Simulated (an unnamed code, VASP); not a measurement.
TaC: VASP beside the unnamed code

Contents of INCAR:

```
SYSTEM = TaC
ALGO     = Normal         ! electronic algorithm
DIPOL    = 0.5 0.5 0.363
EDIFF    = 1E-6           ! SCF threshold, eV
ENCUT    = 520            ! plane-wave cutoff, eV
GGA      = PS             ! functional
GGA_COMPAT= .False.      
IDIPOL   = 3            
ISIF     = 2              ! what is computed and relaxed
ISMEAR   = 1              ! smearing method
LASPH    = .True.         ! aspherical terms in the spheres
LCHARG   = .False.        ! write CHGCAR
LDIPOL   = .True.       
LREAL    = .False.        ! projectors in reciprocal space
LWAVE    = .False.        ! write WAVECAR
NBANDS   = 40             ! bands
NELM     = 120            ! most SCF steps
NELMDL   = -8           
PREC     = Accurate       ! precision mode
SIGMA    = 0.1            ! smearing width, eV
```

KPOINTS

```
k-points
0
Gamma
  12 12 1
  0 0 0
```

Contents of POSCAR:

```
TaC
1.0
    3.1392803835      0.0000000000      0.0000000000
    0.0000000000      3.1392803835      0.0000000000
    0.0000000000      0.0000000000     25.5864892406
Ta C
4 4
Direct
    0.0000000000      0.0000000000      0.2344987600
    0.5000000000      0.5000000000      0.3191385968
    0.0000000000      0.0000000000      0.4055960922
    0.5000000000      0.5000000000      0.4938341181
    0.5000000000      0.5000000000      0.2344987600
    0.0000000000      0.0000000000      0.3171488215
    0.5000000000      0.5000000000      0.4066635493
    0.0000000000      0.0000000000      0.4896530905
```

Input for the unnamed code:

```yaml
crystal:
  lattice:
    - [3.1392803835, 0.0, 0.0]
    - [0.0, 3.1392803835, 0.0]
    - [0.0, 0.0, 25.5864892406]
  atoms:
    - { symbol: Ta, position: [0.0, 0.0, 0.23449876] }
    - { symbol: C, position: [0.5, 0.5, 0.23449876] }
    - { symbol: Ta, position: [0.5, 0.5, 0.3191385968] }
    - { symbol: C, position: [0.0, 0.0, 0.3171488215] }
    - { symbol: Ta, position: [0.0, 0.0, 0.4055960922] }
    - { symbol: C, position: [0.5, 0.5, 0.4066635493] }
    - { symbol: Ta, position: [0.5, 0.5, 0.4938341181] }
    - { symbol: C, position: [0.0, 0.0, 0.4896530905] }
basis:
  ecutwfc: 420
kpoints:
  mp_grid: { grid: [12, 12, 1] }
hamiltonian:
  xc: pbesol
  pseudopotentials: { kind: paw, paw: { folder: soft_1 } }
scf:
  occupations: { method: methfessel_paxton, width: 0.1 }
  n_extra_bands: 8
  max_iter: 160
output:
  forces: true
  eigenvalues: true
  write_density: true
  write_potential: true
  elf: true
  volumetric_format: npy
efield:
  axis: 3
  dipole_correction: true
```

Alike in both runs: task single point; functional PBEsol; k mesh 12 × 12 × 1; occupations methfessel-paxton of order 1, width 0.1 eV; no spin polarisation.

|  | VASP | unnamed code |
| --- | --- | --- |
| version | VASP 6.6.1 | unnamed code |
| potentials or method | VASP PAW PBE potentials, release 64 (Ta_pv, C) | scalar-relativistic, plane waves, PAW |
| plane-wave cutoff (eV) | 520 | 420 |
| valence electrons in the cell | 60 | 68 |

```tsv
	VASP	unnamed code	unnamed code less VASP
gap on the k mesh at the Fermi level (eV)	none	none	-
rms of the force components (eV/Å)	0.934	0.935	+0.0011
```

VASP's potentials were made for PBE, not for PBEsol, and the unnamed code warns of the same on its side. A gap of «none» marks a metal or a gap that the smearing closes. VASP's potentials hold 60 valence electrons a cell and the unnamed code's 68, so a difference there can come from the potentials and not from the codes. The unnamed code's warnings: xc potential rough in thin density.

Spin-orbit coupling is off throughout.

Run times:

- unnamed code: 7.7 s of wall time on 4 threads of an Intel Xeon 6975P-C (Granite Rapids), started by `dft run input.yaml --threads 4 --pin off --max-ram 10240MiB --backend cpu --events-out ev --progress --plain --runs-dir out`.

Each run was timed once on a shared host, so it is rough. A run may also have computed things that aren't shown. The unnamed code was a development build. These times show the scale of the cost.
